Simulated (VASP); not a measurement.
Set up this calculation in VASP 6.6.1, as the native input.

```yaml
Task: single point
Functional: PBE
Potentials_or_basis: VASP PAW PBE potentials, release 64 (H)
Cutoff: 520 eV
k_mesh: 11 × 11 × 11
Occupations: fermi-dirac, width 0.05 eV
Spin: no spin polarisation
Dipole_correction: no
Further_INCAR_settings: ALGO = Normal; EDIFF = 1e-07; NBANDS = 8
```

The structure of H lies in POSCAR:

```
H
1.0
   -1.6570036692      1.6570036692      2.0164525258
    1.6570036692     -1.6570036692      2.0164525258
    1.6570036692      1.6570036692     -2.0164525258
H
2
Direct
    0.0901377100      0.0901377100      0.0000000000
    0.9098622900      0.9098622900      0.0000000000
```

One way to write it, as run:

INCAR

```
ALGO = Normal ; EDIFF = 1E-7
ENCUT = 520 ; GGA = PE
ISIF = 2 ; ISMEAR = -1
LASPH = True ; LCHARG = False
LREAL = False ; LWAVE = False
NBANDS = 8 ; NELM = 60
PREC = Accurate ; SIGMA = 0.05
```

KPOINTS

```
k-points
0
Gamma
  11 11 11
```

Potentials or basis: VASP PAW PBE potentials, release 64 (H).

Run with:

```console
$ cat potpaw_PBE.64/H/POTCAR > POTCAR
$ mpirun -np 1 vasp_std > vasp.out
```

Results of the run:

The pressure is 1.8 GPa and the largest force is 0.831 eV/Å. The band gap on the k mesh is 9.11 eV (least direct gap 9.97 eV).

Caveat: this functional lacks dispersion, which holds the molecules together, so the pressure and a relaxed volume are unreliable.

Run time: 14 s on 1 thread of Intel(R) Xeon(R) 6975P-C (Granite Rapids), with other jobs on the host, peak memory 0.13 GiB.
